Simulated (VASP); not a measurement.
# LiPaTe2 (R-3m) in VASP: a series of runs

The runs below take LiPaTe2 through single point, with PBEsol.

Program: VASP 6.6.1. These are calculated values, not measurements. Logs are shortened: lines on timing, memory, paths and dates and some standing lists are left out, and cuts for length are marked.

### Step 1. The cell of the first run

It takes space group R-3m (No. 166, trigonal). The conventional cell has a = 4.668 Å, b = 4.668 Å, c = 25.421 Å, α = 90.00°, β = 90.00°, γ = 120.00°. Within 5.1 Å of Li (site symmetry -3m) lie 6 Te at 3.71 Å and 6 Li at 4.67 Å and 6 Pa at 5.02 Å. Within 4.2 Å of Pa (site symmetry -3m) lie 6 Te at 3.18 Å. Te (site symmetry 3m) has 3 Pa at 3.18 Å and 3 Li at 3.71 Å and 3 Te at 4.33 Å within 4.4 Å.

### Step 2. Single point, PBEsol, collinear spin

File INCAR:

```
SYSTEM = LiPaTe2
PREC = Accurate
ENCUT = 520
EDIFF = 1E-6
ISMEAR = 0
SIGMA = 0.05
LREAL = .FALSE.
LASPH = .TRUE.
NELM = 150
ALGO = Normal
ISIF = 2
LWAVE = .FALSE.
LCHARG = .FALSE.
ISPIN = 2
MAGMOM = 0 2 0 0
LORBIT = 11
LMAXMIX = 6
GGA = PS
NBANDS = 26
```

File KPOINTS:

```
Automatic mesh
0
G
  6 6 6
  0 0 0
```

File POSCAR:

```
LiPaTe2
1.0
    2.3340547446      1.3475671350      8.4735093927
   -2.3340547446      1.3475671350      8.4735093927
    0.0000000000     -2.6951342701      8.4735093927
Li Pa Te
1 1 2
Direct
    0.5000000000      0.5000000000      0.5000000000
    0.0000000000      0.0000000000      0.0000000000
    0.2667000000      0.2667000000      0.2667000000
    0.7333000000      0.7333000000      0.7333000000
```

Potentials or basis: VASP PAW PBE potentials, release 64 (Li_sv, Pa, Te).

Command:

```bash
$ cat potpaw_PBE.64/Li_sv/POTCAR potpaw_PBE.64/Pa/POTCAR potpaw_PBE.64/Te/POTCAR > POTCAR
$ mpirun -np 1 vasp_std > vasp.out
```

OUTCAR:

```text
SYSTEM = LiPaTe2
   PREC = Accurate
   ENCUT = 520
   EDIFF = 1E-6
   ISMEAR = 0
   LREAL = .FALSE.
   LASPH = .TRUE.
   NELM = 150
   ISIF = 2
   ISPIN = 2
   LORBIT = 11
   GGA = PS

 ion  position               nearest neighbor table
   1  0.500  0.500  0.500-
   2  0.000  0.000  0.000-   4 3.18   3 3.18   4 3.18   4 3.18   3 3.18   3 3.18
   3  0.267  0.267  0.267-   2 3.18   2 3.18   2 3.18
   4  0.733  0.733  0.733-   2 3.18   2 3.18   2 3.18

  LATTYP: Found a trigonal (rhomboedric) cell.
 ALAT       =     8.8918001643
 COS(alpha) =     0.8621925539

  Lattice vectors:

 A1 = (   2.3340547446,   1.3475671350,   8.4735093927)
 A2 = (  -2.3340547446,   1.3475671350,   8.4735093927)
 A3 = (   0.0000000000,  -2.6951342701,   8.4735093927)

Analysis of symmetry for initial positions (statically):
=====================================================================
 Subroutine PRICEL returns:
 Original cell was already a primitive cell.

 Routine SETGRP: Setting up the symmetry group for a
 trigonal (rhombohedral) supercell.

 Subroutine GETGRP returns: Found 12 space group operations
 (whereof 12 operations were pure point group operations)
 out of a pool of 12 trial point group operations.

The static configuration has the point symmetry D_3d.

Analysis of symmetry for dynamics (positions and initial velocities):
=====================================================================
 Subroutine PRICEL returns:
 Original cell was already a primitive cell.

 Routine SETGRP: Setting up the symmetry group for a
 trigonal (rhombohedral) supercell.

 Subroutine GETGRP returns: Found 12 space group operations
 (whereof 12 operations were pure point group operations)
 out of a pool of 12 trial point group operations.

The dynamic configuration has the point symmetry D_3d.

Analysis of structural, dynamic, and magnetic symmetry:
=====================================================================
 Subroutine PRICEL returns:
 Original cell was already a primitive cell.

 Routine SETGRP: Setting up the symmetry group for a
 trigonal (rhombohedral) supercell.

 Subroutine GETGRP returns: Found 12 space group operations
 (whereof 12 operations were pure point group operations)
 out of a pool of 12 trial point group operations.

The overall configuration has the point symmetry D_3d.

 Subroutine INISYM returns: Found 12 space group operations
 (whereof 12 operations are pure point group operations),
[... 128 lines left out ...]
   IVDW    =     0    specifies the selected vdW correction
   LEPSILON=     F    determine dielectric tensor
   LRPA    =     F    only Hartree local field effects (RPA)
 spin polarized calculation
 Gauss-broadening in eV      SIGMA  =   0.05
  energy-cutoff  :      520.00
  volume of cell :      159.91
 maximum number of plane-waves:      4327
 NGX is ok and might be reduce to    70
   NGX = 33   NGY = 33   NGZ = 33

 number of electron      27.9999997 magnetization       2.0001785

 Free energy of the ion-electron system (eV)
  ---------------------------------------------------
  ext. energy  EPLUGINS =         0.00000000
  ---------------------------------------------------
  free energy    TOTEN  =       -20.98033142 eV

  energy without entropy =      -20.96964289  energy(sigma->0) =      -20.97498716

 E-fermi :   4.4441     XC(G=0):  -7.9286

 val. band max:        4.4415054087   @ k =  -0.3333   0.3333   0.3333
 cond. band min:       4.4753915223   @ k =   0.0000   0.0000   0.0000
 fundamental gap:      0.0338861137
 Fermi energy:         4.4440853367

 spin component 1

 k-point     1 :       0.0000    0.0000    0.0000
  band No.  band energies     occupation
      1     -44.3793      1.00000
      2     -38.5092      1.00000
      3     -15.1354      1.00000
      4     -14.9548      1.00000
      5     -14.9548      1.00000
      6      -7.4238      1.00000
[... 685 lines left out ...]
     25       6.6770      0.00000
     26       7.0978      0.00000

 [... further k-points ...]

 spin component 2

 k-point     1 :       0.0000    0.0000    0.0000
  band No.  band energies     occupation
      1     -44.3718      1.00000
      2     -37.6929      1.00000
      3     -14.4528      1.00000
      4     -14.2505      1.00000
      5     -14.2505      1.00000
      6      -7.3849      1.00000
[... 685 lines left out ...]
     25       7.1003      0.00000
     26       7.4058      0.00000

 [... further k-points ...]

------------------------ aborting loop because EDIFF is reached ----------------------------------------

  FORCE on cell =-STRESS in cart. coord.  units (eV):
  Direction    XX          YY          ZZ          XY          YZ          ZX
  --------------------------------------------------------------------------------------
  -------------------------------------------------------------------------------------
  Total       -5.5277404     -5.5277404     -4.4059936     -0.0000000      0.0000000      0.0000000
  in kB      -55.3837311    -55.3837311    -44.1446854     -0.0000000      0.0000000      0.0000000
  external PRESSURE =     -51.6373825 kB  Pullay stress =       0.0000000 kB

 VOLUME and BASIS-vectors are now :
 -----------------------------------------------------------------------------
  energy-cutoff  :      520.00
  volume of cell :      159.91
      direct lattice vectors                 reciprocal lattice vectors
     2.334054745  1.347567135  8.473509393     0.214219483  0.123679676  0.039338286
    -2.334054745  1.347567135  8.473509393    -0.214219483  0.123679676  0.039338286
     0.000000000 -2.695134270  8.473509393     0.000000000 -0.247359352  0.039338286

 POSITION                                       TOTAL-FORCE (eV/Angst)
 -----------------------------------------------------------------------------------
      0.00000     -0.00000     12.71026        -0.000000      0.000000      0.000000
      0.00000      0.00000      0.00000         0.000000      0.000000     -0.000000
      0.00000     -0.00000      6.77965        -0.000000      0.000000     -0.237497
      0.00000     -0.00000     18.64087        -0.000000     -0.000000      0.237497
 -----------------------------------------------------------------------------------
    total drift:                               -0.000000     -0.000000      0.000000

  FREE ENERGIE OF THE ION-ELECTRON SYSTEM (eV)
  ---------------------------------------------------
  free  energy   TOTEN  =       -20.9803314226 eV

  energy  without entropy=      -20.9696428908  energy(sigma->0) =      -20.97498716

 total charge

# of ion       s       p       d       f       tot
--------------------------------------------------
    1        1.993   0.012   0.000   0.000   2.004
    2        2.121   5.828   0.863   1.581  10.393
    3        1.350   2.056   0.021   0.000   3.427
    4        1.350   2.056   0.021   0.000   3.427
--------------------------------------------------
tot          6.813   9.952   0.904   1.581  19.251

 magnetization (x)

# of ion       s       p       d       f       tot
--------------------------------------------------
    1        0.001   0.001   0.000   0.000   0.002
    2        0.020   0.017   0.228   1.290   1.555
    3       -0.003  -0.041   0.013   0.000  -0.031
    4       -0.003  -0.041   0.013   0.000  -0.031
--------------------------------------------------
tot          0.015  -0.064   0.254   1.290   1.495
```

OSZICAR:

```text
N       E                     dE             d eps       ncg     rms          rms(c)
DAV:   1     0.220356999724E+03    0.22036E+03   -0.10151E+04  3328   0.930E+02
DAV:   2     0.147840498244E+02   -0.20557E+03   -0.19419E+03  3696   0.217E+02
DAV:   3    -0.178196655770E+02   -0.32604E+02   -0.30584E+02  4430   0.852E+01
DAV:   4    -0.219270769638E+02   -0.41074E+01   -0.40838E+01  5428   0.267E+01
DAV:   5    -0.221063015599E+02   -0.17922E+00   -0.17890E+00  5248   0.544E+00    0.279E+01
DAV:   6    -0.220403838294E+02    0.65918E-01   -0.70552E+00  4742   0.203E+01    0.198E+01
DAV:   7    -0.212504462793E+02    0.78994E+00   -0.56143E+00  4518   0.118E+01    0.112E+01
DAV:   8    -0.209798286185E+02    0.27062E+00   -0.59038E-01  4898   0.528E+00    0.454E+00
DAV:   9    -0.209644568094E+02    0.15372E-01   -0.13661E-01  5640   0.227E+00    0.141E+00
DAV:  10    -0.209757290665E+02   -0.11272E-01   -0.26504E-02  4882   0.847E-01    0.548E-01
DAV:  11    -0.209790008230E+02   -0.32718E-02   -0.63717E-03  5318   0.477E-01    0.350E-01
DAV:  12    -0.209802247772E+02   -0.12240E-02   -0.21275E-03  4814   0.253E-01    0.206E-01
DAV:  13    -0.209802798625E+02   -0.55085E-04   -0.37371E-04  5442   0.125E-01    0.123E-01
DAV:  14    -0.209803100154E+02   -0.30153E-04   -0.17649E-04  5182   0.902E-02    0.601E-02
DAV:  15    -0.209803255143E+02   -0.15499E-04   -0.70994E-05  5230   0.513E-02    0.278E-02
DAV:  16    -0.209803279794E+02   -0.24650E-05   -0.14551E-05  5258   0.211E-02    0.138E-02
DAV:  17    -0.209803308255E+02   -0.28462E-05   -0.63158E-06  4420   0.114E-02    0.569E-03
DAV:  18    -0.209803314226E+02   -0.59707E-06   -0.11058E-06  3844   0.549E-03
   1 F= -.20980331E+02 E0= -.20974987E+02  d E =-.106885E-01  mag=     2.0001
```

It took 20 min on 1 thread of AMD EPYC 7R13 (Zen 3), shared host; peak memory 1 GiB.

Results:

```
Free energy                                           : -20.9803 eV
Largest force                                         : 0.237 eV/Å
Band gap on the k mesh                                : zero (filled and empty bands overlap)
Net moment                                            : 2.00 μB per cell
Site moments                                          : Li +0.00; Pa +1.55; Te -0.03 μB
Valence electrons inside the program's atomic spheres : Li 2.00; Pa 10.39; Te 3.43
```

Forces on the atoms (eV/Å):
```
Li   0.000  0.000  0.000
Pa   0.000  0.000  0.000
Te   0.000  0.000 -0.237
Te   0.000  0.000  0.237
```

Levels at points of the mesh, in eV from the Fermi level:
Spin up:
| k point | band 13 | band 14 | band 15 | band 16 | band 17 | band 18 |
| --- | --- | --- | --- | --- | --- | --- |
| (0.00, 0.00, 0.00) | -2.09 | 0.03 | 0.05 | 0.29 | 0.29 | 0.38 |
| (0.50, 0.00, 0.00) | -2.43 | -0.11 | -0.03 | -0.03 | 0.23 | 0.34 |
| (0.50, 0.50, 0.00) | -2.49 | -0.31 | -0.13 | -0.03 | 0.26 | 0.34 |
| (0.50, 0.50, 0.50) | -2.10 | -0.03 | 0.29 | 0.29 | 0.38 | 0.44 |
Spin down:
```tsv
k point	band 10	band 11	band 12	band 13	band 14	band 15	band 16	band 17
(0.00, 0.00, 0.00)	-3.24	-2.43	-1.92	-1.92	0.28	0.81	0.96	0.96
(0.50, 0.00, 0.00)	-3.21	-3.07	-2.62	-2.29	0.41	0.77	0.87	0.89
(0.50, 0.50, 0.00)	-3.03	-2.89	-2.60	-2.36	0.17	0.70	0.83	0.88
(0.50, 0.50, 0.50)	-3.23	-3.13	-1.93	-1.93	0.65	0.96	0.96	1.01
```

Caveat: the cutoff is under 1.25 times the usual one of these potentials, so pressure, stress and relaxed cells hold a basis-set (Pulay) error; the PAW data sets were made with another functional, which shifts forces and pressure a little; spin-orbit coupling is left out, which moves the levels of the heavy elements.

### Step 3. Single point, PBEsol, collinear spin

File INCAR:

```
SYSTEM = LiPaTe2
  PREC = Accurate
  ENCUT = 520
  EDIFF = 1E-6
  ISMEAR = 0
  SIGMA = 0.05
  LREAL = .False.
  LASPH = .True.
  NELM = 150
  ALGO = Normal
  ISIF = 2
  LWAVE = .False.
  LCHARG = .False.
  ISPIN = 2
  MAGMOM = 0 1.61 0 0
  LORBIT = 11
  LMAXMIX = 6
  GGA = PS
  NBANDS = 26
```

File KPOINTS:

```
Automatic mesh
0
Gamma
  6 6 6
  0 0 0
```

File POSCAR:

```
LiPaTe2
1.0
    2.3104132346      1.3339177029      8.6478085032
   -2.3104132346      1.3339177029      8.6478085032
    0.0000000000     -2.6678354059      8.6478085032
Li Pa Te
1 1 2
Direct
    0.5000000000      0.5000000000      0.5000000000
    0.0000000000      0.0000000000      0.0000000000
    0.2644735649      0.2644735649      0.2644735649
    0.7355264351      0.7355264351      0.7355264351
```

Potentials or basis: VASP PAW PBE potentials, release 64 (Li_sv, Pa, Te).

Command:

```bash
$ cat potpaw_PBE.64/Li_sv/POTCAR potpaw_PBE.64/Pa/POTCAR potpaw_PBE.64/Te/POTCAR > POTCAR
$ mpirun -np 1 vasp_std > vasp.out
```

Run time: 20 min. Hardware: 1 thread of AMD EPYC 7R13 (Zen 3), shared host; peak memory 1.1 GiB.

The run converged. Its results:

| Property | Result |
| --- | --- |
| Free energy | -21.0078 eV |
| Largest force | 0.021 eV/Å |
| Band gap on the k mesh | zero (filled and empty bands overlap) |
| Net moment | 2.00 μB per cell |
| Site moments | Li +0.00; Pa +1.57; Te -0.03 μB |
| Valence electrons inside the program's atomic spheres | Li 2.00; Pa 10.36; Te 3.42 |

Forces in eV/Å, atoms in the order of the input:
```
Li   0.000  0.000  0.000
Pa   0.000  0.000  0.000
Te   0.000  0.000  0.021
Te   0.000  0.000 -0.021
```

Levels at points of the mesh, in eV from the Fermi level:
Spin up:
| k point | band 11 | band 12 | band 13 | band 14 | band 15 | band 16 | band 17 | band 18 |
| --- | --- | --- | --- | --- | --- | --- | --- | --- |
| (0.00, 0.00, 0.00) | -2.49 | -1.98 | -1.98 | -0.02 | 0.02 | 0.29 | 0.29 | 0.39 |
| (0.50, 0.00, 0.00) | -3.08 | -2.66 | -2.30 | -0.18 | -0.06 | -0.02 | 0.26 | 0.35 |
| (0.50, 0.50, 0.00) | -3.04 | -2.66 | -2.36 | -0.37 | -0.13 | -0.02 | 0.29 | 0.35 |
| (0.50, 0.50, 0.50) | -3.15 | -1.99 | -1.99 | -0.03 | 0.29 | 0.29 | 0.39 | 0.50 |
Spin down:
```
           k point  band 11  band 12  band 13  band 14  band 15  band 16
(0.00, 0.00, 0.00)    -2.42    -1.82    -1.82     0.24     0.81     0.97
(0.50, 0.00, 0.00)    -2.94    -2.56    -2.17     0.34     0.81     0.88
(0.50, 0.50, 0.00)    -2.90    -2.59    -2.23     0.11     0.74     0.87
(0.50, 0.50, 0.50)    -2.97    -1.83    -1.83     0.67     0.97     0.97
```

Caveat: the cutoff is under 1.25 times the usual one of these potentials, so pressure, stress and relaxed cells hold a basis-set (Pulay) error; the PAW data sets were made with another functional, which shifts forces and pressure a little; spin-orbit coupling is left out, which moves the levels of the heavy elements.

The gap in the log of VASP goes by the Fermi energy; the results here count the filled bands.